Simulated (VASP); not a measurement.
# BaZrO3 (Pm-3m) in VASP: a series of runs, part 2 of 2

VASP 6.6.1. The steps go on from the part before.

## Step 3: Single point, PBE, collinear spin

This run uses another cell than the first one, of 14.73 Å³/atom.

The input, INCAR:

```
  PREC = Accurate
  ENCUT = 600
  EDIFF = 1E-6
  ISMEAR = 0
  SIGMA = 0.1
  LREAL = False
  LASPH = True
  NELM = 200
  ALGO = Normal
  ISIF = 2
  LWAVE = False
  LCHARG = True
  ISPIN = 2
  MAGMOM = 0 1 0 0 0
  LORBIT = 11
  LMAXMIX = 4
  GGA = PE
  LELF = True
  LVHAR = True
  NBANDS = 32
  GGA_COMPAT = False
```

The input, KPOINTS:

```
regular mesh
0
Gamma
  4 4 4
```

The input, POSCAR:

```
BaZrO3
1.0
    4.1913400000      0.0000000000      0.0000000000
    0.0000000000      4.1913400000      0.0000000000
    0.0000000000      0.0000000000      4.1913400000
Ba Zr O
1 1 3
Direct
    0.0000000000      0.0000000000      0.0000000000
    0.5000000000      0.5000000000      0.5000000000
    0.0000000000      0.5000000000      0.5000000000
    0.5000000000      0.0000000000      0.5000000000
    0.5000000000      0.5000000000      0.0000000000
```

Potentials or basis: VASP PAW PBE potentials, release 64 (Ba_sv, Zr_sv, O).

On the command line:

```
$ cat potpaw_PBE.64/Ba_sv/POTCAR potpaw_PBE.64/Zr_sv/POTCAR potpaw_PBE.64/O/POTCAR > POTCAR
$ mpirun -np 1 vasp_std > vasp.out
```

OUTCAR:

```text
PREC = Accurate
   ENCUT = 600
   EDIFF = 1E-6
   ISMEAR = 0
   LREAL = False
   LASPH = True
   NELM = 200
   ISIF = 2
   ISPIN = 2
   LORBIT = 11
   GGA = PE

 ion  position               nearest neighbor table
   1  0.000  0.000  0.000-   3 2.96   4 2.96   5 2.96   3 2.96   4 2.96   3 2.96   5 2.96   3 2.96
                             4 2.96   5 2.96   4 2.96   5 2.96   2 3.63   2 3.63   2 3.63   2 3.63
   2  0.500  0.500  0.500-   3 2.10   4 2.10   5 2.10   5 2.10   4 2.10   3 2.10   1 3.63   1 3.63
                             1 3.63   1 3.63   1 3.63   1 3.63   1 3.63   1 3.63
   3  0.000  0.500  0.500-   2 2.10   2 2.10   1 2.96   1 2.96   1 2.96   1 2.96
   4  0.500  0.000  0.500-   2 2.10   2 2.10   1 2.96   1 2.96   1 2.96   1 2.96
   5  0.500  0.500  0.000-   2 2.10   2 2.10   1 2.96   1 2.96   1 2.96   1 2.96

  LATTYP: Found a simple cubic cell.
 ALAT       =     4.1913400000

  Lattice vectors:

 A1 = (   4.1913400000,   0.0000000000,   0.0000000000)
 A2 = (   0.0000000000,   4.1913400000,   0.0000000000)
[... 901 lines left out ...]
  -------------------------------------------------------------------------------------
  Total        2.2829595      2.2829595      2.2829595      0.0000000     -0.0000000      0.0000000
  in kB       49.6764001     49.6764001     49.6764001      0.0000000     -0.0000000      0.0000000
  external PRESSURE =      49.6764001 kB  Pullay stress =       0.0000000 kB

 VOLUME and BASIS-vectors are now :
 -----------------------------------------------------------------------------
  energy-cutoff  :      600.00
  volume of cell :       73.63
      direct lattice vectors                 reciprocal lattice vectors
     4.191340000  0.000000000  0.000000000     0.238587182  0.000000000  0.000000000
     0.000000000  4.191340000  0.000000000     0.000000000  0.238587182  0.000000000
     0.000000000  0.000000000  4.191340000     0.000000000  0.000000000  0.238587182

 POSITION                                       TOTAL-FORCE (eV/Angst)
 -----------------------------------------------------------------------------------
      0.00000      0.00000      0.00000         0.000000      0.000000      0.000000
      2.09567      2.09567      2.09567         0.000000      0.000000      0.000000
      0.00000      2.09567      2.09567         0.000000      0.000000      0.000000
      2.09567      0.00000      2.09567         0.000000      0.000000      0.000000
      2.09567      2.09567      0.00000         0.000000      0.000000      0.000000
 -----------------------------------------------------------------------------------
    total drift:                                0.000000      0.000000      0.000000

  FREE ENERGIE OF THE ION-ELECTRON SYSTEM (eV)
  ---------------------------------------------------
  free  energy   TOTEN  =       -41.6838009641 eV

  energy  without entropy=      -41.6838009641  energy(sigma->0) =      -41.68380096

 total charge

# of ion       s       p       d       tot
------------------------------------------
    1        2.002   5.635   0.271   7.907
    2        2.199   6.088   1.429   9.716
    3        1.558   3.490   0.000   5.048
    4        1.558   3.490   0.000   5.048
    5        1.558   3.490   0.000   5.048
--------------------------------------------------
tot          8.875  22.191   1.699  32.765

 magnetization (x)

# of ion       s       p       d       tot
------------------------------------------
    1        0.000   0.000  -0.000   0.000
    2        0.000  -0.000  -0.000  -0.000
    3        0.000   0.000   0.000   0.000
    4        0.000   0.000   0.000   0.000
    5        0.000   0.000   0.000   0.000
--------------------------------------------------
tot          0.000   0.000  -0.000   0.000
```

OSZICAR:

```text
N       E                     dE             d eps       ncg     rms          rms(c)
DAV:   1     0.322117583271E+03    0.32212E+03   -0.22982E+04  1280   0.136E+03
DAV:   2    -0.268774894656E+02   -0.34900E+03   -0.33509E+03  1608   0.337E+02
DAV:   3    -0.483959129574E+02   -0.21518E+02   -0.21377E+02  1976   0.766E+01
DAV:   4    -0.491130753278E+02   -0.71716E+00   -0.71612E+00  1736   0.103E+01
DAV:   5    -0.491249525196E+02   -0.11877E-01   -0.11877E-01  1776   0.105E+00    0.306E+01
DAV:   6    -0.418284418807E+02    0.72965E+01   -0.27010E+01  1464   0.336E+01    0.116E+01
DAV:   7    -0.417061753855E+02    0.12227E+00   -0.19611E+00  1632   0.784E+00    0.910E+00
DAV:   8    -0.416874031262E+02    0.18772E-01   -0.35188E-01  1536   0.424E+00    0.335E+00
DAV:   9    -0.416857005087E+02    0.17026E-02   -0.29027E-02  1792   0.918E-01    0.965E-01
DAV:  10    -0.416824767898E+02    0.32237E-02   -0.85957E-03  1480   0.655E-01    0.512E-01
DAV:  11    -0.416837673574E+02   -0.12906E-02   -0.39487E-03  1576   0.461E-01    0.133E-01
DAV:  12    -0.416837600813E+02    0.72761E-05   -0.25845E-04  1568   0.122E-01    0.376E-02
DAV:  13    -0.416837738672E+02   -0.13786E-04   -0.40704E-05  1672   0.408E-02    0.203E-02
DAV:  14    -0.416838001571E+02   -0.26290E-04   -0.36199E-05  1424   0.360E-02    0.744E-03
DAV:  15    -0.416838009641E+02   -0.80693E-06   -0.17893E-06  1672   0.656E-03
   1 F= -.41683801E+02 E0= -.41683801E+02  d E =-.244004E-10  mag=     0.0000
```

Wall time 67 s (1 thread of Intel Xeon 8481C, shared host); peak memory 0.26 GiB.

Results:

* Free energy: -41.6838 eV
* Pressure: 5.0 GPa
* Band gap on the k mesh: 3.18 eV (least direct gap 3.41 eV)
* Net moment: 0.00 μB per cell
* Valence electrons inside the program's atomic spheres: Ba 7.91; Zr 9.72; O 5.05

Levels at points of the mesh, in eV from the valence-band top:
Spin up:
```tsv
k point	band 16	band 17	band 18	band 19	band 20	band 21	band 22	band 23	band 24	band 25
(0.00, 0.00, 0.00)	-0.99	-0.99	-0.22	-0.22	-0.22	3.18	3.18	3.18	4.65	4.65
(0.50, 0.00, 0.00)	-1.73	-1.73	-1.68	-0.45	-0.45	3.63	5.71	5.71	6.43	6.68
(0.50, 0.50, 0.00)	-2.40	-0.93	-0.93	-0.79	-0.08	5.67	5.67	6.45	6.50	7.69
(0.50, 0.50, 0.50)	-2.54	-2.54	0.00	0.00	0.00	5.98	5.98	5.98	6.99	6.99
```
Spin down:
```
           k point  band 18  band 19  band 20  band 21  band 22  band 23
(0.00, 0.00, 0.00)    -0.22    -0.22    -0.22     3.18     3.18     3.18
(0.50, 0.00, 0.00)    -1.68    -0.45    -0.45     3.63     5.71     5.71
(0.50, 0.50, 0.00)    -0.93    -0.79    -0.08     5.67     5.67     6.45
(0.50, 0.50, 0.50)     0.00     0.00     0.00     5.98     5.98     5.98
```

Caveat: the cell stands under pressure; spin-orbit coupling is left out, which moves the levels of the heavy elements.
